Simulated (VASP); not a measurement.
Input of a VASP 6.6.1 run:

INCAR

```
SYSTEM = Ba
ALGO = Fast
EDIFF = 1E-6
ENCUT = 520
GGA = PE
ISIF = 2
ISMEAR = 0
LASPH = .True.
LCHARG = .False.
LREAL = .False.
LWAVE = .False.
NBANDS = 11
NELM = 80
PREC = Accurate
SIGMA = 0.1
```

The input KPOINTS:

```
k-points
0
Gamma
  12 12 8
  0 0 0
```

File POSCAR:

```
Ba
1.0
    1.9410608500     -3.5990095000      0.0000000000
    1.9410608500      3.5990095000      0.0000000000
    0.0000000000      0.0000000000      5.5543650000
Ba
1
Direct
    0.0000000000      0.0000000000      0.0000000000
```

Potentials or basis: VASP PAW PBE potentials, release 64 (Ba_sv).

The run is started by

```bash
$ cat potpaw_PBE.64/Ba_sv/POTCAR > POTCAR
$ mpirun -np 1 vasp_std > vasp.out
```

**Question.** Estimate the band gap on the k mesh.

**Answer.** Zero (bands 5 and 6 overlap by 0.99 eV).

**Question.** Estimate the pressure.

**Answer.** 0.7 GPa.

Stress tensor (GPa, compression positive):
```
 2.94  0.00  0.00
 0.00  1.59  0.00
 0.00  0.00 -2.46
```

Caveat: the cell differs from its parent crystal (strained); the stress differs along the axes, from -2 to 3 GPa; spin-orbit coupling is left out, which moves the levels of the heavy elements.

The PBE single point behind this took 69 s (wall time) on one MPI rank of Intel Xeon 6975P-C (Granite Rapids). The host was shared with other jobs.
